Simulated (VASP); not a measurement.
# YW (P4/mmm) in VASP: single point with r2SCAN

Aim: the single point of YW with r2SCAN.

Program: VASP 6.6.1. These are calculated values, not measurements. Logs are shortened: lines on timing, memory, paths and dates and some standing lists are left out, and cuts for length are marked.

## 1. The cell of the first run

The structure is tetragonal, space group P4/mmm (No. 123). The conventional cell has a = 2.888 Å, b = 2.888 Å, c = 5.014 Å, α = 90.00°, β = 90.00°, γ = 90.00°. Y (site symmetry 4/mmm) has 4 Y at 2.89 Å and 8 W at 3.23 Å within 3.8 Å. W (site symmetry 4/mmm) has 4 W at 2.89 Å and 8 Y at 3.23 Å within 3.8 Å.

## 2. Single point, r2SCAN

POSCAR reads:

```
YW
1.0
    2.8875892961      0.0000000000      0.0000000000
    0.0000000000      2.8875892961      0.0000000000
    0.0000000000      0.0000000000      5.0144385067
Y W
1 1
Direct
    0.5000000000      0.5000000000      0.5000000000
    0.0000000000      0.0000000000      0.0000000000
```

INCAR.step1 reads:

```
ALGO = Normal
EDIFF = 1E-5
ENCUT = 550
GGA = PE
GGA_COMPAT = False
ISMEAR = 0
LASPH = True
LCHARG = False
LREAL = False
LWAVE = True
NBANDS = 20
NELM = 120
PREC = Accurate
SIGMA = 0.1
```

INCAR.step2 reads:

```
ALGO = Normal
EDIFF = 1E-6
ENCUT = 550
GGA_COMPAT = False
ISIF = 2
ISMEAR = 0
ISTART = 1
LASPH = True
LCHARG = False
LMIXTAU = True
LREAL = False
LWAVE = False
METAGGA = R2SCAN
NBANDS = 20
NELM = 120
PREC = Accurate
SIGMA = 0.1
```

KPOINTS reads:

```
k-points
0
Gamma
  18 18 14
```

Potentials or basis: VASP PAW PBE potentials, release 64 (Y_sv, W_sv).

On the command line:

```console
cat potpaw_PBE.64/Y_sv/POTCAR potpaw_PBE.64/W_sv/POTCAR > POTCAR
cp INCAR.step1 INCAR
mpirun -np 1 vasp_std > vasp.out
cp INCAR.step2 INCAR
mpirun -np 1 vasp_std > vasp.out
```

OUTCAR:

```text
EDIFF = 1E-6
   ENCUT = 550
   ISIF = 2
   ISMEAR = 0
   ISTART = 1
   LASPH = True
   LREAL = False
   METAGGA = R2SCAN
   NELM = 120
   PREC = Accurate

 ion  position               nearest neighbor table
   1  0.500  0.500  0.500-   2 3.23   2 3.23   2 3.23   2 3.23   2 3.23   2 3.23   2 3.23   2 3.23

   2  0.000  0.000  0.000-   1 3.23   1 3.23   1 3.23   1 3.23   1 3.23   1 3.23   1 3.23   1 3.23

  LATTYP: Found a simple tetragonal cell.
 ALAT       =     2.8875892961
 C/A-ratio  =     1.7365483774

  Lattice vectors:

 A1 = (   2.8875892961,   0.0000000000,   0.0000000000)
 A2 = (   0.0000000000,   2.8875892961,   0.0000000000)
 A3 = (   0.0000000000,   0.0000000000,   5.0144385067)

Analysis of symmetry for initial positions (statically):
=====================================================================
 Subroutine PRICEL returns:
 Original cell was already a primitive cell.

 Routine SETGRP: Setting up the symmetry group for a
 simple tetragonal supercell.

 Subroutine GETGRP returns: Found 16 space group operations
 (whereof 16 operations were pure point group operations)
 out of a pool of 16 trial point group operations.

The static configuration has the point symmetry D_4h.

Analysis of symmetry for dynamics (positions and initial velocities):
=====================================================================
 Subroutine PRICEL returns:
 Original cell was already a primitive cell.

 Routine SETGRP: Setting up the symmetry group for a
 simple tetragonal supercell.

 Subroutine GETGRP returns: Found 16 space group operations
 (whereof 16 operations were pure point group operations)
 out of a pool of 16 trial point group operations.

The dynamic configuration has the point symmetry D_4h.

 Subroutine INISYM returns: Found 16 space group operations
 (whereof 16 operations are pure point group operations),
 and found     1 'primitive' translations

----------------------------------------------------------------------------------------

                                     Primitive cell

  volume of cell :      41.8113

  direct lattice vectors                    reciprocal lattice vectors
     2.887589296  0.000000000  0.000000000     0.346309637  0.000000000  0.000000000
     0.000000000  2.887589296  0.000000000     0.000000000  0.346309637  0.000000000
     0.000000000  0.000000000  5.014438507     0.000000000  0.000000000  0.199424123

  length of vectors
     2.887589296  2.887589296  5.014438507     0.346309637  0.346309637  0.199424123

  position of ions in fractional coordinates (direct lattice)
     0.500000000  0.500000000  0.500000000
     0.000000000  0.000000000  0.000000000

  ion indices of the primitive-cell ions
   primitive index   ion index
                 1           1
                 2           2

----------------------------------------------------------------------------------------

 KPOINTS: k-points

Automatic generation of k-mesh.
 Grid dimensions read from file:
 generate k-points for:   18   18   14

 Generating k-lattice:

  Cartesian coordinates                     Fractional coordinates (reciprocal lattice)
     0.019239424  0.000000000  0.000000000     0.055555556  0.000000000  0.000000000
     0.000000000  0.019239424  0.000000000     0.000000000  0.055555556  0.000000000
     0.000000000  0.000000000  0.014244580     0.000000000  0.000000000  0.071428571

  Length of vectors
     0.019239424  0.019239424  0.014244580

  Shift w.r.t. Gamma in fractional coordinates (k-lattice)
     0.000000000  0.000000000  0.000000000

 Subroutine IBZKPT returns following result:
 ===========================================

 Found    440 irreducible k-points:

 Following reciprocal coordinates:
            Coordinates               Weight
  0.000000  0.000000  0.000000      1.000000
  0.055556  0.000000  0.000000      4.000000
  0.111111  0.000000  0.000000      4.000000
  0.166667  0.000000  0.000000      4.000000
  0.222222  0.000000  0.000000      4.000000
  0.277778  0.000000  0.000000      4.000000
[... 16 lines left out ...]
  0.277778  0.111111  0.000000      8.000000
  0.333333  0.111111  0.000000      8.000000
 [... further k-points ...]
   k-points           NKPTS =    440   k-points in BZ     NKDIM =    440   number of bands    NBANDS=     20
   number of dos      NEDOS =    301   number of ions     NIONS =      2
   total plane-waves  NPLWV =  23040
   dimension x,y,z NGX =    24 NGY =   24 NGZ =   40
   dimension x,y,z NGXF=    48 NGYF=   48 NGZF=   80
   ions per type =               1   1
   NGX,Y,Z   is equivalent  to a cutoff of  13.82, 13.82, 13.26 a.u.
   NGXF,Y,Z  is equivalent  to a cutoff of  27.63, 27.63, 26.52 a.u.
 SYSTEM =  unknown system
   PREC   = accura    normal or accurate (medium, high low for compatibility)
   ISTART =      1    job   : 0-new  1-cont  2-samecut
   ICHARG =      0    charge: 1-file 2-atom 10-const
   ISPIN  =      1    spin polarized calculation?
   LNONCOLLINEAR =      F non collinear calculations
   LSORBIT =      F    spin-orbit coupling
   LASPH  =      T    aspherical Exc in radial PAW
   ENCUT  =  550.0 eV  40.42 Ry    6.36 a.u.   5.52  5.52  9.59*2*pi/ulx,y,z
   NELM   =    120;   NELMIN=  2; NELMDL=  0     # of ELM steps
   EDIFF  = 0.1E-05   stopping-criterion for ELM
   LREAL  =      F    real-space projection
   EDIFFG = 0.1E-04   stopping-criterion for IOM
   NSW    =      0    number of steps for IOM
   IBRION =     -1    ionic relax: 0-MD 1-quasi-New 2-CG
   NFREE  =      0    steps in history (QN), initial steepest desc. (CG)
   ISIF   =      2    stress and relaxation
   ISYM   =      2    0-nonsym 1-usesym 2-fastsym
   POTIM  = 0.5000    time-step for ionic-motion
   TEBEG  =    0.0;   TEEND  =   0.0 temperature during run
   PSTRESS=    0.0 pullay stress
   NELECT =      25.0000    total number of electrons
   NUPDOWN=      -1.0000    fix difference up-down
   EMIN   =  10.00;   EMAX   =-10.00  energy-range for DOS
   EFERMI =   0.00;   METHOD = LEGACY
   ISMEAR =     0;   SIGMA  =   0.10  broadening in eV -4-tet -1-fermi 0-gaus
   EFERMI_NEDOS =   21; number of points for ismear=-14 and -15
   IALGO  =     38    algorithm
   IMIX   =      4    mixing-type and parameters
     AMIX     =   0.40;   BMIX     =  1.00
     AMIX_MAG =   1.60;   BMIX_MAG =  1.00
  volume/ion in A,a.u.               =      20.91       141.08
  Fermi-wavevector in a.u.,A,eV,Ry     =   1.379189  2.606289 25.880489  1.902162
  Thomas-Fermi vector in A             =   2.504181
   LORBIT       =      0    0 simple, 1 ext, 2 COOP (PROOUT), +10 PAW based schemes
   METAGGA = R2SCAN    functional components
   LHFCALC =     F    Hartree Fock is set to
   AEXX    =    0.0000 exact exchange contribution
   IVDW    =     0    specifies the selected vdW correction
   LEPSILON=     F    determine dielectric tensor
   LRPA    =     F    only Hartree local field effects (RPA)
 non-spin polarized calculation
 Gauss-broadening in eV      SIGMA  =   0.10
  energy-cutoff  :      550.00
  volume of cell :       41.81
 maximum number of plane-waves:      1251
 NGX is ok and might be reduce to    24

 number of electron      24.9999998 magnetization

 Free energy of the ion-electron system (eV)
  ---------------------------------------------------
  ext. energy  EPLUGINS =         0.00000000
  ---------------------------------------------------
  free energy    TOTEN  =       -70.07607449 eV

  energy without entropy =      -70.06331372  energy(sigma->0) =      -70.06969411

 E-fermi :   6.6163     XC(G=0): -12.6643

 val. band max:        6.6130204344   @ k =   0.2778   0.0556   0.2143
 cond. band min:       6.6176225197   @ k =   0.3889   0.0000   0.5000
 fundamental gap:      0.0046020853
 Fermi energy:         6.6163268651

 k-point     1 :       0.0000    0.0000    0.0000
  band No.  band energies     occupation
      1     -69.0922      2.00000
      2     -37.1587      2.00000
      3     -32.6134      2.00000
      4     -32.3215      2.00000
      5     -32.3215      2.00000
      6     -16.3741      2.00000
[... 12 lines left out ...]
     19      13.7759      0.00000
     20      14.7354      0.00000

 k-point     2 :       0.0556    0.0000    0.0000
  band No.  band energies     occupation
      1     -69.0912      2.00000
      2     -37.1509      2.00000
      3     -32.6114      2.00000
      4     -32.3393      2.00000
      5     -32.3200      2.00000
      6     -16.3666      2.00000
[... 12 lines left out ...]
     19      13.8651      0.00000
     20      14.5111      0.00000

 k-point     3 :       0.1111    0.0000    0.0000
  band No.  band energies     occupation
      1     -69.0883      2.00000
      2     -37.1284      2.00000
      3     -32.6056      2.00000
      4     -32.3903      2.00000
      5     -32.3158      2.00000
      6     -16.3448      2.00000
[... 12 lines left out ...]
     19      13.9550      0.00000
     20      14.1625      0.00000

 k-point     4 :       0.1667    0.0000    0.0000
  band No.  band energies     occupation
      1     -69.0837      2.00000
      2     -37.0936      2.00000
      3     -32.5967      2.00000
      4     -32.4677      2.00000
      5     -32.3094      2.00000
      6     -16.3112      2.00000
[... 12 lines left out ...]
     19      13.6636      0.00000
     20      14.6821      0.00000

 k-point     5 :       0.2222    0.0000    0.0000
  band No.  band energies     occupation
      1     -69.0782      2.00000
      2     -37.0505      2.00000
      3     -32.5858      2.00000
      4     -32.5616      2.00000
      5     -32.3015      2.00000
      6     -16.5442      2.00000
[... 12 lines left out ...]
     19      13.5760      0.00000
     20      15.4245      0.00000
[... 353 lines left out ...]
      6     -16.2814      2.00000
[... 12 lines left out ...]
     19      13.1851      0.00000
     20      15.2673      0.00000

 k-point    22 :       0.2222    0.1111    0.0000
  band No.  band energies     occupation
      1     -69.0743      2.00000
      2     -37.0207      2.00000
      3     -32.5784      2.00000
      4     -32.5552      2.00000
      5     -32.3693      2.00000
      6     -16.5148      2.00000
[... 12 lines left out ...]
     19      13.0976      0.00000
     20      15.7544      0.00000

 k-point    23 :       0.2778    0.1111    0.0000
  band No.  band energies     occupation
      1     -69.0684      2.00000
      2     -36.9745      2.00000
      3     -32.6533      2.00000
      4     -32.5668      2.00000
      5     -32.3606      2.00000
      6     -16.8450      2.00000
[... 12 lines left out ...]
     19      13.0132      0.00000
     20      15.2535      0.00000

 k-point    24 :       0.3333    0.1111    0.0000
  band No.  band energies     occupation
      1     -69.0629      2.00000
      2     -36.9307      2.00000
      3     -32.7444      2.00000
      4     -32.5560      2.00000
      5     -32.3523      2.00000
      6     -17.1433      2.00000
[... 12 lines left out ...]
     19      12.9146      0.00000
     20      15.0833      0.00000

 [... further k-points ...]

------------------------ aborting loop because EDIFF is reached ----------------------------------------

  FORCE on cell =-STRESS in cart. coord.  units (eV):
  Direction    XX          YY          ZZ          XY          YZ          ZX
  --------------------------------------------------------------------------------------
  -------------------------------------------------------------------------------------
  Total        0.0701967      0.0701967      0.0346283      0.0000000      0.0000000     -0.0000000
  in kB        2.6898865      2.6898865      1.3269315      0.0000000      0.0000000     -0.0000000
  external PRESSURE =       2.2355682 kB  Pullay stress =       0.0000000 kB

 VOLUME and BASIS-vectors are now :
 -----------------------------------------------------------------------------
  energy-cutoff  :      550.00
  volume of cell :       41.81
      direct lattice vectors                 reciprocal lattice vectors
     2.887589296  0.000000000  0.000000000     0.346309637  0.000000000  0.000000000
     0.000000000  2.887589296  0.000000000     0.000000000  0.346309637  0.000000000
     0.000000000  0.000000000  5.014438507     0.000000000  0.000000000  0.199424123

 POSITION                                       TOTAL-FORCE (eV/Angst)
 -----------------------------------------------------------------------------------
      1.44379      1.44379      2.50722         0.000000      0.000000      0.000000
      0.00000      0.00000      0.00000         0.000000      0.000000      0.000000
 -----------------------------------------------------------------------------------
    total drift:                                0.000000      0.000000      0.000000

  FREE ENERGIE OF THE ION-ELECTRON SYSTEM (eV)
  ---------------------------------------------------
  free  energy   TOTEN  =       -70.0760744928 eV

  energy  without entropy=      -70.0633137218  energy(sigma->0) =      -70.06969411
```

Run time: 9 min. Hardware: 1 thread of Intel Xeon 6975P-C (Granite Rapids), shared host; peak memory 0.54 GiB.

What came out:

- Free energy: -70.0761 eV
- Pressure: 0.2 GPa
- Band gap on the k mesh: zero (an odd number of electrons rules out a gap without spin polarisation)

Stress tensor (GPa, compression positive):
```
0.27 0.00 0.00
0.00 0.27 0.00
0.00 0.00 0.13
```

Caveat: the PAW data sets were made with another functional, which shifts forces and pressure a little; spin-orbit coupling is left out, which moves the levels of the heavy elements.
